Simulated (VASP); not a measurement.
A run of VASP 6.6.1:

The input INCAR:

```
PREC = Accurate
ENCUT = 520
EDIFF = 1E-6
ISMEAR = -1
SIGMA = 0.01
LREAL = Auto
LASPH = T
NELM = 120
ALGO = Normal
ISIF = 2
LWAVE = F
LCHARG = F
GGA = PE
NBANDS = 88
GGA_COMPAT = F
```

File KPOINTS:

```
Automatic mesh
0
Gamma
  1 1 1
```

The input POSCAR:

```
Si15GeC15
1.0
    6.1879230300      0.0000000560      0.0000000000
   -3.0939615635      5.3588985120      0.0000000000
    0.0000000000      0.0000000000     10.1287833600
Si Ge C
15 1 15
Direct
    0.3347868334      0.1699176163      0.9401582034
    0.0055656842      0.0102288154      0.6971067827
   -0.0012691761     -0.0033935206      0.1889141065
    0.3355378019      0.6701956149      0.9391893418
    0.2125592068      0.7922484150      0.4236785832
    0.0014047598      0.5073139117      0.6917674221
    0.0000648839      0.4980347485      0.1872759327
    0.8360214910      0.1699214542      0.9401575839
    0.6715271953      0.3421220569      0.4410047970
    0.5054806620      0.0100535827      0.6912039520
    0.5013543089      0.0018450113      0.1858697275
    0.8353170086      0.6697387523      0.9398124899
    0.5805973499      0.7922201756      0.4236910770
    0.5068206620      0.5073020351      0.6917632786
    0.4988300756      0.4980410123      0.1872961752
    0.1630323017      0.3250895463      0.4417808460
    0.3375208815      0.1743717010      0.7515642459
    0.1642988886      0.3277501780      0.2421847117
    0.0010115688      0.0011354129      0.0006265602
    0.3371934783      0.6734724451      0.7481491455
    0.1677436792      0.8313025950      0.2452085365
   -0.0104903810      0.5010504467      0.5063865251
    0.0030813337      0.5029093937     -0.0013139245
    0.8377519303      0.1743655220      0.7515640014
    0.6681915104      0.3355191446      0.2496095809
    0.5113639023      0.0217657581      0.5057810180
    0.5018655164      0.0028495075     -0.0016777084
    0.8389800158      0.6770538084      0.7511156095
    0.6644246888      0.8313082377      0.2452197952
    0.5124572447      0.5010084704      0.5063931537
    0.5007125736      0.5029141369     -0.0013037778
```

Potentials or basis: VASP PAW PBE potentials, release 64 (Si, Ge_d, C).

The run is started by

```console
$ cat potpaw_PBE.64/Si/POTCAR potpaw_PBE.64/Ge_d/POTCAR potpaw_PBE.64/C/POTCAR > POTCAR
$ mpirun -np 1 vasp_gam > vasp.out
```

Hardware: 1 thread of Intel(R) Xeon(R) Processor (Emerald Rapids) (shared host).

**Question.** Estimate the wall time of this run.

**Answer.** Run time: 110 s on 1 thread of Intel(R) Xeon(R) Processor (Emerald Rapids), on a shared host, peak memory 0.4 GiB. Counts: scf iterations 15, k points 1.
